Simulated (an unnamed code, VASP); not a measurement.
# Two plane-wave programs on Si

Contents of INCAR:

```
SYSTEM = Si
PREC = Accurate
ENCUT = 520
EDIFF = 1E-6
ISMEAR = 0
SIGMA = 0.15
LREAL = .FALSE.
LASPH = .TRUE.
NELM = 100
ALGO = Normal
ISIF = 2
LWAVE = .FALSE.
LCHARG = .FALSE.
GGA = CA
NBANDS = 11
```

KPOINTS

```
Automatic mesh
0
G
  12 12 8
  0 0 0
```

Contents of POSCAR:

```
Si
1.0
    2.6510666864      0.0000000000      0.0000000000
   -1.3255333432      2.2958910975      0.0000000000
    0.0000000000      0.0000000000      4.5417424128
Si
2
Direct
    0.2772431532      0.6022614058      0.1754146471
    0.7227568468      0.3977385942      0.8245853529
```

Input for the unnamed code:

```yaml
crystal:
  lattice:
    - [2.6510666864, 0.0, 0.0]
    - [-1.3255333432, 2.2958910975, 0.0]
    - [0.0, 0.0, 4.5417424128]
  atoms:
    - { symbol: Si, position: [0.2772431532, 0.6022614058, 0.1754146471] }
    - { symbol: Si, position: [0.7227568468, 0.3977385942, 0.8245853529] }
basis:
  ecutwfc: 420
kpoints:
  mp_grid: { grid: [12, 12, 8] }
hamiltonian:
  xc: lda
scf:
  occupations: { method: gaussian, width: 0.15 }
output:
  forces: true
  stress: true
  eigenvalues: true
```

Change from the starting cell: atom 1 moved 0.75 Å.

Alike in both runs: task single point; functional LDA; k mesh 12 × 12 × 8; occupations gaussian, width 0.15 eV; no spin polarisation.

```csv
,VASP,unnamed code
version,VASP 6.6.1,unnamed code
potentials or method,"VASP PAW LDA potentials, release 64 (Si)","scalar-relativistic, plane waves, PAW"
plane-wave cutoff (eV),520,420
valence electrons in the cell,8,8
```

The unnamed code gave:

| Property | Result |
| --- | --- |
| gap on the k mesh at the Fermi level (eV) | none |
| rms of the force components (eV/Å) | 4.026 |

Problem. Estimate VASP's values.

Solution. gap on the k mesh at the Fermi level (eV): none; rms of the force components (eV/Å): 4.019.

LDA's correlation is that of Perdew and Zunger in VASP and of Perdew and Wang (1992) in the unnamed code. Atom by atom the forces differ by 0.007 eV/Å (rms over components). A gap of «none» marks a metal or a gap that the smearing closes.

Time and hardware:

|  | unnamed code | VASP |
| --- | --- | --- |
| wall time | 3.3 s | not given |
| run on | 2 threads | 1 core |
| processor | Arm Neoverse V2 | Intel Xeon Platinum 8488C (Sapphire Rapids) |
| launch command | `dft run input.yaml --threads 2 --pin off --max-ram 5120MiB --backend cpu --events-out ev --progress --plain --runs-dir out` | `mpirun -np 1 vasp_std > vasp.out` |

Each time is that of a single run on a host shared with other jobs, which can slow it. A time includes anything else that the run computed. The unnamed code was a development build.
